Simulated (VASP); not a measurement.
Input of a VASP 6.6.1 run:

The input INCAR:

```
ALGO     = Normal         # electronic algorithm
EDIFF    = 1E-7           # SCF threshold, eV
EDIFFG   = -0.08          # ionic threshold
ENCUT    = 500            # plane-wave cutoff, eV
GGA      = PE             # functional
GGA_COMPAT= F            
IBRION   = 2              # ionic algorithm
ISIF     = 3              # what is computed and relaxed
ISMEAR   = 0              # smearing method
LASPH    = T              # aspherical terms in the spheres
LCHARG   = F              # write CHGCAR
LREAL    = F              # projectors in reciprocal space
LWAVE    = F              # write WAVECAR
NELM     = 120            # most SCF steps
NELMIN   = 4            
NSW      = 36             # ionic steps
PREC     = Accurate       # precision mode
SIGMA    = 0.2            # smearing width, eV
```

File KPOINTS:

```
k-points
0
Gamma
  4 4 4
```

The input POSCAR:

```
B3Pd
1.0
    4.6238254000      0.0000000000      0.0000000000
   -2.3119127000      4.0043502600      0.0000000000
    0.0000000000      0.0000000000      3.7727659500
B Pd
6 2
Direct
    0.8390504300      0.6781008500      0.2500000000
    0.1609495700      0.8390504300      0.7500000000
    0.6781008500      0.8390504300      0.7500000000
    0.3218991500      0.1609495700      0.2500000000
    0.8390504300      0.1609495700      0.2500000000
    0.1609495700      0.3218991500      0.7500000000
    0.3333333300      0.6666666700      0.2500000000
    0.6666666700      0.3333333300      0.7500000000
```

Potentials or basis: VASP PAW PBE potentials, release 64 (B, Pd).

Launch:

```sh
$ cat potpaw_PBE.64/B/POTCAR potpaw_PBE.64/Pd/POTCAR > POTCAR
$ mpirun -np 1 vasp_std > vasp.out
```

Problem. Predict the relaxed cell.

Solution. a = 5.187 Å, b = 5.187 Å, c = 3.038 Å, α = 90.00°, β = 90.00°, γ = 120.00°.

Problem. Estimate the space group after relaxing (to 0.1 Å).

Solution. P6_3/mmc (No. 194).

Problem. What does it give for the band gap on the k mesh?

Solution. Zero (bands 19 and 20 overlap by 1.99 eV).

Forces on the atoms (eV/Å):
```
B    0.000 -0.059  0.000
B    0.051 -0.029  0.000
B   -0.051 -0.029  0.000
B    0.051  0.029  0.000
B   -0.051  0.029  0.000
B    0.000  0.059  0.000
Pd   0.000  0.000  0.000
Pd   0.000  0.000  0.000
```

Caveat: the k points lie up to 0.52 Å⁻¹ apart in the final cell, too coarse for converged energies and pressures of a metal; a cell axis changed by over 15 % at a fixed basis, so the end point is rough; the relaxation stopped at a loose force limit of 0.08 eV/Å, so its end isn't a converged minimum.

The PBE cell relaxation behind this (8 atoms in its input) took 8.7 min (wall time) on one MPI rank of Intel Xeon (Emerald Rapids). The host was shared with other jobs.
